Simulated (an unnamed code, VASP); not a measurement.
## K in VASP and in the unnamed code

INCAR

```
SYSTEM = K
ALGO = Fast
EDIFF = 1E-6
ENCUT = 520
GGA = PS
ISIF = 2
ISMEAR = 0
LASPH = .True.
LCHARG = .False.
LREAL = .False.
LWAVE = .False.
NBANDS = 10
NELM = 80
PREC = Accurate
SIGMA = 0.1
```

The input KPOINTS:

```
k-points
0
Gamma
  12 12 10
  0 0 0
```

Contents of POSCAR:

```
K
1.0
    2.5226834387     -3.9913776775     -0.0256804499
    2.5226834387      3.9913776775     -0.0256804499
   -2.1891602936      0.0000000000      4.0517057122
K
1
Direct
    0.0000000000      0.0000000000      0.5000000000
```

Input for the unnamed code:

```yaml
crystal:
  lattice:
    - [2.5226834387, -3.9913776775, -0.0256804499]
    - [2.5226834387, 3.9913776775, -0.0256804499]
    - [-2.1891602936, 0.0, 4.0517057122]
  atoms:
    - { symbol: K, position: [0.0, 0.0, 0.5] }
basis:
  ecutwfc: 420
kpoints:
  mp_grid: { grid: [12, 12, 10] }
hamiltonian:
  xc: pbesol
scf:
  occupations: { method: gaussian, width: 0.1 }
output:
  forces: true
  stress: true
  eigenvalues: true
```

Alike in both runs: task single point; functional PBEsol; k mesh 12 × 12 × 10; occupations gaussian, width 0.1 eV; no spin polarisation.

```csv
,VASP,unnamed code
version,VASP 6.6.1,unnamed code
potentials or method,"VASP PAW PBE potentials, release 64 (K_sv), cutoff 520 eV","scalar-relativistic, plane waves, PAW"
valence electrons in the cell,9,9
```

|  | VASP | unnamed code | unnamed code less VASP |
| --- | --- | --- | --- |
| gap on the k mesh at the Fermi level (eV) | none | none | - |
| pressure (GPa) | -0.4 | -0.4 | +0.01 |
| traceless stress, the component that is largest in VASP (GPa) | -0.13 | -0.13 | 0.000 |

VASP's potentials were made for PBE, not for PBEsol. A gap of «none» marks a metal or a gap that the smearing closes.

Cost of the runs:

- unnamed code: 36 s of wall time on 1 thread (processor not recorded), started by `dft run input.yaml --threads 1 --pin off --max-ram 1331MiB --backend cpu --events-out ev --progress --plain --runs-dir out`.

Each run was timed once on a host shared with other jobs, which can slow it. A run may also have computed things that aren't shown. The unnamed code was a development build.
